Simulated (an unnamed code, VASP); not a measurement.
Two plane-wave programs on H3CCl

File INCAR:

```
SYSTEM = H3CCl
ALGO     = Normal         ! electronic algorithm
DIPOL    = 0.5 0.5 0.671
EDIFF    = 1E-6           ! SCF threshold, eV
ENCUT    = 520            ! plane-wave cutoff, eV
GGA      = PE             ! functional
IDIPOL   = 3            
ISIF     = 2              ! what is computed and relaxed
ISMEAR   = 0              ! smearing method
IVDW     = 12             ! dispersion correction
LASPH    = .True.         ! aspherical terms in the spheres
LCHARG   = .False.        ! write CHGCAR
LDIPOL   = .True.       
LREAL    = .False.        ! projectors in reciprocal space
LWAVE    = .False.        ! write WAVECAR
NBANDS   = 15             ! bands
NELM     = 60             ! most SCF steps
PREC     = Accurate       ! precision mode
SIGMA    = 0.1            ! smearing width, eV
```

Contents of KPOINTS:

```
k-points
0
Gamma
  4 4 1
  0 0 0
```

The input POSCAR:

```
H3CCl
1.0
    5.8027911564      0.0000000000      0.0000000000
   -2.9013955782      5.0253645543      0.0000000000
    0.0000000000      0.0000000000     24.4540591391
C Cl H
1 1 3
Direct
    0.3714914718      0.6658636445      0.6711910093
    0.0166674412      0.5166331156      0.6658580771
    0.4622360466      0.8673215435      0.6544319484
    0.4219638599      0.6687915131      0.7143599711
    0.4315193501      0.5458428688      0.6469782747
```

Input for the unnamed code:

```yaml
crystal:
  lattice:
    - [5.8027911564, 0.0, 0.0]
    - [-2.9013955782, 5.0253645543, 0.0]
    - [0.0, 0.0, 24.4540591391]
  atoms:
    - { symbol: C, position: [0.3714914718, 0.6658636445, 0.6711910093] }
    - { symbol: Cl, position: [0.0166674412, 0.5166331156, 0.6658580771] }
    - { symbol: H, position: [0.4622360466, 0.8673215435, 0.6544319484] }
    - { symbol: H, position: [0.4219638599, 0.6687915131, 0.7143599711] }
    - { symbol: H, position: [0.4315193501, 0.5458428688, 0.6469782747] }
basis:
  ecutwfc: 420
kpoints:
  mp_grid: { grid: [4, 4, 1] }
hamiltonian:
  xc: pbe
  dispersion: d3bj
scf:
  occupations: { method: gaussian, width: 0.1 }
output:
  forces: true
  eigenvalues: true
  write_density: true
  volumetric_format: npy
efield:
  axis: 3
  dipole_correction: true
  ramp_width: 0.04
```

Alike in both runs: task single point; functional PBE; dispersion D3(BJ); k mesh 4 × 4 × 1; occupations gaussian, width 0.1 eV; no spin polarisation.

```csv
,VASP,unnamed code
version,VASP 6.6.1,unnamed code
potentials or method,"VASP PAW PBE potentials, release 64 (C, Cl, H)","scalar-relativistic, plane waves, PAW"
plane-wave cutoff (eV),520,420
valence electrons in the cell,14,14
```

The unnamed code gave:

```
gap on the k mesh at the Fermi level (eV) : 5.67
rms of the force components (eV/Å)        : 0.053
```

Q: Estimate VASP's values.

A: gap on the k mesh at the Fermi level (eV): 5.70; rms of the force components (eV/Å): 0.059.

Atom by atom the forces differ by 0.037 eV/Å (rms over components).

Run times:

|  | unnamed code | VASP |
| --- | --- | --- |
| wall time | 3.1 s | not given |
| run on | 4 threads | 1 core |
| processor | Arm Neoverse V1 | AMD EPYC 9R45 (Zen 5) |
| launch command | `dft run input.yaml --threads 4 --pin off --max-ram 10240MiB --backend cpu --events-out ev --progress --plain --runs-dir out` | `mpirun -np 1 vasp_std > vasp.out` |

Each time is that of a single run on a shared host, so it is rough. A run may also have computed things that aren't shown. The unnamed code was a development build.
